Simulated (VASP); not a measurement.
# BeTe (R3m) in VASP: further runs

BeTe is run at these levels: r2SCAN; tasks: single point.

All numbers are computed with VASP 6.6.1; they aren't measurements. Logs are shortened: lines on timing, memory, paths and dates and some standing lists are left out, and cuts for length are marked.

**1. The cell of the first run**

The structure is trigonal, space group R3m (No. 160). Conventional cell: a = 3.840 Å, b = 3.840 Å, c = 9.953 Å, α = 90.00°, β = 90.00°, γ = 120.00°. Within 3.1 Å of Be (site symmetry 3m) lie 4 Te at 2.38 to 2.44 Å. Within 3.1 Å of Te (site symmetry 3m) lie 4 Be at 2.38 to 2.44 Å.

**2. Single point, r2SCAN (epitaxial 111 strain -4.0%)**

Contents of POSCAR:

```
BeTe
1.0
    0.1051982663      2.8206769467      2.8206769467
    2.8206769467      0.1051982663      2.8206769467
    2.8206769467      2.8206769467      0.1051982663
Be Te
1 1
Direct
    0.0023134397      0.0023134397      0.0023134397
    0.2476865603      0.2476865603      0.2476865603
```

Contents of INCAR.step1:

```
PREC     = Accurate       # precision mode
ENCUT    = 520            # plane-wave cutoff, eV
ISMEAR   = 0              # smearing method
SIGMA    = 0.01           # smearing width, eV
LREAL    = F              # projectors in reciprocal space
LASPH    = T              # aspherical terms in the spheres
NELM     = 100            # most SCF steps
NBANDS   = 11             # bands
GGA      = PE             # functional
ALGO     = Normal         # electronic algorithm
EDIFF    = 1E-4           # SCF threshold, eV
LWAVE    = T              # write WAVECAR
LCHARG   = F              # write CHGCAR
```

Contents of INCAR.step2:

```
PREC     = Accurate       # precision mode
ENCUT    = 520            # plane-wave cutoff, eV
EDIFF    = 1E-6           # SCF threshold, eV
ISMEAR   = 0              # smearing method
SIGMA    = 0.01           # smearing width, eV
LREAL    = F              # projectors in reciprocal space
LASPH    = T              # aspherical terms in the spheres
NELM     = 100            # most SCF steps
ALGO     = Normal         # electronic algorithm
ISIF     = 2              # what is computed and relaxed
LWAVE    = F              # write WAVECAR
LCHARG   = F              # write CHGCAR
METAGGA  = R2SCAN         # meta-GGA
LMIXTAU  = T            
NBANDS   = 11             # bands
ISTART   = 1
```

Contents of KPOINTS:

```
regular mesh
0
Gamma
  8 8 8
```

Potentials or basis: VASP PAW PBE potentials, release 64 (Be, Te).

Launch:

```sh
cat potpaw_PBE.64/Be/POTCAR potpaw_PBE.64/Te/POTCAR > POTCAR
cp INCAR.step1 INCAR
mpirun -np 1 vasp_std > vasp.out
cp INCAR.step2 INCAR
mpirun -np 1 vasp_std > vasp.out
```

OUTCAR:

```text
PREC = Accurate
   ENCUT = 520
   EDIFF = 1E-6
   ISMEAR = 0
   LREAL = F
   LASPH = T
   NELM = 100
   ISIF = 2
   METAGGA = R2SCAN
   ISTART = 1

 ion  position               nearest neighbor table
   1  0.002  0.002  0.002-   2 2.38   2 2.38   2 2.38   2 2.44
   2  0.248  0.248  0.248-   1 2.38   1 2.38   1 2.38   1 2.44

  LATTYP: Found a trigonal (rhomboedric) cell.
 ALAT       =     3.9904264873
 COS(alpha) =     0.5369219820

  Lattice vectors:

 A1 = (   0.1051982663,   2.8206769467,   2.8206769467)
 A2 = (   2.8206769467,   0.1051982663,   2.8206769467)
 A3 = (   2.8206769467,   2.8206769467,   0.1051982663)

Analysis of symmetry for initial positions (statically):
=====================================================================
 Subroutine PRICEL returns:
 Original cell was already a primitive cell.

 Routine SETGRP: Setting up the symmetry group for a
 trigonal (rhombohedral) supercell.

 Subroutine GETGRP returns: Found  6 space group operations
 (whereof  6 operations were pure point group operations)
 out of a pool of 12 trial point group operations.

The static configuration has the point symmetry C_3v.

Analysis of symmetry for dynamics (positions and initial velocities):
=====================================================================
 Subroutine PRICEL returns:
 Original cell was already a primitive cell.

 Routine SETGRP: Setting up the symmetry group for a
 trigonal (rhombohedral) supercell.

 Subroutine GETGRP returns: Found  6 space group operations
 (whereof  6 operations were pure point group operations)
 out of a pool of 12 trial point group operations.

The dynamic configuration has the point symmetry C_3v.

 Subroutine INISYM returns: Found  6 space group operations
 (whereof  6 operations are pure point group operations),
 and found     1 'primitive' translations

----------------------------------------------------------------------------------------

                                     Primitive cell

  volume of cell :      42.3741

  direct lattice vectors                    reciprocal lattice vectors
     0.105198266  2.820676947  2.820676947    -0.187500336  0.180758862  0.180758862
     2.820676947  0.105198266  2.820676947     0.180758862 -0.187500336  0.180758862
     2.820676947  2.820676947  0.105198266     0.180758862  0.180758862 -0.187500336

  length of vectors
     3.990426487  3.990426487  3.990426487     0.317023514  0.317023514  0.317023514

  position of ions in fractional coordinates (direct lattice)
     0.002313440  0.002313440  0.002313440
     0.247686560  0.247686560  0.247686560
[... 87 lines left out ...]
   PSTRESS=    0.0 pullay stress
   NELECT =       8.0000    total number of electrons
   NUPDOWN=      -1.0000    fix difference up-down
   EMIN   =  10.00;   EMAX   =-10.00  energy-range for DOS
   EFERMI =   0.00;   METHOD = LEGACY
   ISMEAR =     0;   SIGMA  =   0.01  broadening in eV -4-tet -1-fermi 0-gaus
   EFERMI_NEDOS =   21; number of points for ismear=-14 and -15
   IALGO  =     38    algorithm
   IMIX   =      4    mixing-type and parameters
     AMIX     =   0.40;   BMIX     =  1.00
     AMIX_MAG =   1.60;   BMIX_MAG =  1.00
  volume/ion in A,a.u.               =      21.19       142.98
  Fermi-wavevector in a.u.,A,eV,Ry     =   0.939157  1.774749 12.000550  0.882016
  Thomas-Fermi vector in A             =   2.066441
   LORBIT       =      0    0 simple, 1 ext, 2 COOP (PROOUT), +10 PAW based schemes
   METAGGA = R2SCAN    functional components
   LHFCALC =     F    Hartree Fock is set to
   AEXX    =    0.0000 exact exchange contribution
   IVDW    =     0    specifies the selected vdW correction
   LEPSILON=     F    determine dielectric tensor
   LRPA    =     F    only Hartree local field effects (RPA)
 non-spin polarized calculation
 Gauss-broadening in eV      SIGMA  =   0.01
  energy-cutoff  :      520.00
  volume of cell :       42.37
 maximum number of plane-waves:      1153
 NGX is ok and might be reduce to    30
   NGX = 15   NGY = 15   NGZ = 15

 number of electron       8.0000000 magnetization

 Free energy of the ion-electron system (eV)
  ---------------------------------------------------
  ext. energy  EPLUGINS =         0.00000000
  ---------------------------------------------------
  free energy    TOTEN  =       -30.60937152 eV

  energy without entropy =      -30.60937152  energy(sigma->0) =      -30.60937152

 E-fermi :   5.8329     XC(G=0):  -9.7017

 val. band max:        5.7513034860   @ k =   0.0000   0.0000   0.0000
 cond. band min:       7.6569997372   @ k =   0.5000   0.5000  -0.0000
 fundamental gap:      1.9056962512
 Fermi energy:         5.8328914848

 k-point     1 :       0.0000    0.0000    0.0000
  band No.  band energies     occupation
      1      -7.6161      2.00000
      2       5.1682      2.00000
      3       5.7513      2.00000
      4       5.7513      2.00000
      5       8.9459      0.00000
      6       9.7160      0.00000
      7       9.7160      0.00000
      8      10.6938      0.00000
      9      14.7477      0.00000
     10      16.4229      0.00000
     11      16.4229      0.00000
[... 309 lines left out ...]
 k-point    24 :       0.3750    0.1250    0.1250
  band No.  band energies     occupation
      1      -6.6508      2.00000
      2       1.4588      2.00000
      3       3.1867      2.00000
      4       4.8602      2.00000
      5      10.0708      0.00000
      6      10.7457      0.00000
      7      10.8965      0.00000
      8      13.5684      0.00000
      9      14.8102      0.00000
     10      15.9923      0.00000
     11      16.9278      0.00000

 [... further k-points ...]

------------------------ aborting loop because EDIFF is reached ----------------------------------------

  FORCE on cell =-STRESS in cart. coord.  units (eV):
  Direction    XX          YY          ZZ          XY          YZ          ZX
  --------------------------------------------------------------------------------------
  -------------------------------------------------------------------------------------
  Total        1.2623192      1.2623192      1.2623192     -0.6011923     -0.6011923     -0.6011923
  in kB       47.7287032     47.7287032     47.7287032    -22.7312793    -22.7312793    -22.7312793
  external PRESSURE =      47.7287032 kB  Pullay stress =       0.0000000 kB

 VOLUME and BASIS-vectors are now :
 -----------------------------------------------------------------------------
  energy-cutoff  :      520.00
  volume of cell :       42.37
      direct lattice vectors                 reciprocal lattice vectors
     0.105198266  2.820676947  2.820676947    -0.187500336  0.180758862  0.180758862
     2.820676947  0.105198266  2.820676947     0.180758862 -0.187500336  0.180758862
     2.820676947  2.820676947  0.105198266     0.180758862  0.180758862 -0.187500336

 POSITION                                       TOTAL-FORCE (eV/Angst)
 -----------------------------------------------------------------------------------
      0.01329      0.01329      0.01329         0.003716      0.003716      0.003716
      1.42334      1.42334      1.42334        -0.003716     -0.003716     -0.003716
 -----------------------------------------------------------------------------------
    total drift:                                0.000031      0.000031      0.000031

  FREE ENERGIE OF THE ION-ELECTRON SYSTEM (eV)
  ---------------------------------------------------
  free  energy   TOTEN  =       -30.6093715156 eV

  energy  without entropy=      -30.6093715156  energy(sigma->0) =      -30.60937152
```

Run time: 62 s. Hardware: 1 thread of Intel Xeon Platinum 8559C (Emerald Rapids), shared host; peak memory 0.19 GiB.

What came out:

```yaml
Free_energy: -30.6094 eV
Pressure: 4.8 GPa
Largest_force: 0.006 eV/Å
Band_gap_on_the_k_mesh: 1.91 eV (least direct gap 3.19 eV)
```

Forces in eV/Å, atoms in the order of the input:
```
Be   0.004  0.004  0.004
Te  -0.004 -0.004 -0.004
```

Levels at points of the mesh, in eV from the valence-band top:
| k point | band 1 | band 2 | band 3 | band 4 | band 5 | band 6 | band 7 | band 8 |
| --- | --- | --- | --- | --- | --- | --- | --- | --- |
| (0.00, 0.00, 0.00) | -13.37 | -0.58 | 0.00 | 0.00 | 3.19 | 3.96 | 3.96 | 4.94 |
| (0.50, 0.00, 0.00) | -11.69 | -6.31 | -1.68 | -1.44 | 3.31 | 4.60 | 4.84 | 8.16 |
| (0.50, 0.50, 0.00) | -11.18 | -5.85 | -3.37 | -2.91 | 1.91 | 2.82 | 10.52 | 10.63 |
| (0.50, 0.50, 0.50) | -12.01 | -6.37 | -1.13 | -1.13 | 4.03 | 5.03 | 5.03 | 8.57 |

Caveat: the cell differs from its parent crystal (epitaxial 111 strain -4.0%); the cell stands under pressure; the PAW data sets were made with another functional, which shifts forces and pressure a little; spin-orbit coupling is left out, which moves the levels of the heavy elements.

**3. Single point, r2SCAN (epitaxial 111 strain +4.0%)**

Contents of POSCAR:

```
BeTe
1.0
   -0.1024682790      2.8393002915      2.8393002915
    2.8393002915     -0.1024682790      2.8393002915
    2.8393002915      2.8393002915     -0.1024682790
Be Te
1 1
Direct
   -0.0016838925     -0.0016838925     -0.0016838925
    0.2516838925      0.2516838925      0.2516838925
```

Contents of INCAR.step1:

```
SYSTEM = BeTe
  PREC = Accurate
  ENCUT = 520
  ISMEAR = 0
  SIGMA = 0.01
  LREAL = .False.
  LASPH = .True.
  NELM = 100
  NBANDS = 11
  GGA = PE
  ALGO = Normal
  EDIFF = 1E-4
  LWAVE = .True.
  LCHARG = .False.
```

Contents of INCAR.step2:

```
SYSTEM = BeTe
  PREC = Accurate
  ENCUT = 520
  EDIFF = 1E-7
  ISMEAR = 0
  SIGMA = 0.01
  LREAL = .False.
  LASPH = .True.
  NELM = 100
  ALGO = Normal
  ISIF = 2
  LWAVE = .False.
  LCHARG = .False.
  METAGGA = R2SCAN
  LMIXTAU = .True.
  NBANDS = 11
  ISTART = 1
```

Contents of KPOINTS:

```
regular mesh
0
Gamma
  8 8 8
  0 0 0
```

Potentials or basis: VASP PAW PBE potentials, release 64 (Be, Te).

Launch:

```sh
cat potpaw_PBE.64/Be/POTCAR potpaw_PBE.64/Te/POTCAR > POTCAR
cp INCAR.step1 INCAR
mpirun -np 1 vasp_std > vasp.out
cp INCAR.step2 INCAR
mpirun -np 1 vasp_std > vasp.out
```

Run time: 75 s. Hardware: 1 thread of Intel Xeon Platinum 8559C (Emerald Rapids), shared host; peak memory 0.19 GiB.

Results (log left out):

| Quantity | Value |
| --- | --- |
| Free energy | -30.6284 eV |
| Pressure | -3.1 GPa |
| Largest force | 0.009 eV/Å |
| Band gap on the k mesh | 2.23 eV (least direct gap 3.44 eV) |

Forces in eV/Å, atoms in the order of the input:
```
Be  -0.005 -0.005 -0.005
Te   0.005  0.005  0.005
```

Stress tensor (GPa, compression positive):
```
-3.14  1.63  1.63
 1.63 -3.14  1.63
 1.63  1.63 -3.14
```

Levels at points of the mesh, in eV from the valence-band top:
```
           k point  band 2  band 3  band 4  band 5  band 6  band 7
(0.00, 0.00, 0.00)   -0.30   -0.30    0.00    3.44    3.73    3.73
(0.50, 0.00, 0.00)   -5.48   -1.20   -1.09    3.27    4.77    5.10
(0.50, 0.50, 0.00)   -5.12   -2.83   -2.45    2.23    2.98    9.63
(0.50, 0.50, 0.50)   -5.44   -1.48   -1.48    2.73    4.67    4.67
```

Caveat: the cell differs from its parent crystal (epitaxial 111 strain +4.0%); the cell stands under tension; the PAW data sets were made with another functional, which shifts forces and pressure a little; spin-orbit coupling is left out, which moves the levels of the heavy elements. A k mesh can miss the band edges.
